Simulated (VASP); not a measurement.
Here is a VASP 6.6.1 calculation.

File INCAR:

```
PREC = Accurate ; ENCUT = 520
EDIFF = 1E-6 ; ISMEAR = -1
SIGMA = 0.1 ; LREAL = False
LASPH = True ; NELM = 100
ALGO = Normal ; ISIF = 2
LWAVE = False ; LCHARG = False
GGA = PE ; NBANDS = 18
```

The input KPOINTS:

```
Automatic mesh
0
Gamma
  11 11 11
```

Contents of POSCAR:

```
Y
1.0
    0.0000000000      3.5472763089      3.5472763089
    3.5472763089      0.0000000000      3.5472763089
    3.5472763089      3.5472763089      0.0000000000
Y
2
Direct
   -0.1250000000     -0.1250000000     -0.1250000000
    0.1250000000      0.1250000000      0.1250000000
```

Potentials or basis: VASP PAW PBE potentials, release 64 (Y_sv).

Command:

```console
$ cat potpaw_PBE.64/Y_sv/POTCAR > POTCAR
$ mpirun -np 1 vasp_std > vasp.out
```

Q: What does it give for the band gap on the k mesh?

A: Zero (bands 11 and 12 overlap by 0.56 eV).

Q: Predict the pressure.

A: 0.0 GPa.

The PBE single point behind this (2 atoms in its input) took 1.8 min of wall time on one MPI rank of Intel Xeon 8481C. The host was shared, so the time is rough.
